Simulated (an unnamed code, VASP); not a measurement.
Si in VASP and in the unnamed code

Contents of INCAR:

```
SYSTEM = Si
  ALGO = Normal
  EDIFF = 1E-6
  ENCUT = 500
  GGA = PE
  GGA_COMPAT = .FALSE.
  ISIF = 2
  ISMEAR = 0
  LASPH = .TRUE.
  LCHARG = .FALSE.
  LREAL = .FALSE.
  LWAVE = .FALSE.
  NBANDS = 11
  NELM = 120
  PREC = Accurate
  SIGMA = 0.01
```

The input KPOINTS:

```
k-points
0
G
  12 12 12
  0 0 0
```

POSCAR

```
Si
1.0
    0.0000000000      2.6600660782      2.6600660782
    2.6600660782      0.0000000000      2.6600660782
    2.6600660782      2.6600660782      0.0000000000
Si
2
Direct
    0.0000000000      0.0000000000      0.0000000000
    0.2500000000      0.2500000000      0.2500000000
```

Input for the unnamed code:

```yaml
crystal:
  lattice:
    - [0.0, 2.6600660782, 2.6600660782]
    - [2.6600660782, 0.0, 2.6600660782]
    - [2.6600660782, 2.6600660782, 0.0]
  atoms:
    - { symbol: Si, position: [0.0, 0.0, 0.0] }
    - { symbol: Si, position: [0.25, 0.25, 0.25] }
scf:
  occupations: { method: fixed }
output:
  forces: true
  stress: true
  eigenvalues: true
  write_density: true
  write_potential: true
  elf: true
  volumetric_format: npy
hamiltonian:
  xc: pbe
basis:
  ecutwfc: 500
kpoints:
  mp_grid: { grid: [12, 12, 12] }
```

Alike in both runs: task single point; functional PBE; k mesh 12 × 12 × 12; no spin polarisation.

|  | VASP | unnamed code |
| --- | --- | --- |
| version | VASP 6.6.1 | unnamed code |
| potentials or method | VASP PAW PBE potentials, release 64 (Si) | scalar-relativistic, plane waves, PAW |
| plane-wave cutoff (eV) | 500 | 500 |
| occupations | gaussian, width 0.01 eV | fixed |
| valence electrons in the cell | 8 | 8 |

The unnamed code gave:

```
gap on the k mesh at the Fermi level (eV) : 0.45
least direct gap on the mesh (eV)         : 2.58
pressure (GPa)                            : 8.8
```

**Question.** What did VASP give for the same quantities?

**Answer.** gap on the k mesh at the Fermi level (eV): 0.45; least direct gap on the mesh (eV): 2.59; pressure (GPa): 8.8.

How long it took:

|  | VASP | unnamed code |
| --- | --- | --- |
| wall time | not given | 3.1 s |
| run on | 1 core | 1 thread |
| processor | Intel Xeon 8259CL | Intel Xeon at 2.3 GHz |
| launch command | `mpirun -np 1 vasp_std > vasp.out` | `dft run input.yaml --threads 1 --pin off --max-ram 2867MiB --backend cpu --events-out ev --progress --plain --runs-dir out` |

Each run was timed once on a host shared with other jobs, which can slow it. A time includes anything else that the run computed. The unnamed code was a development build.
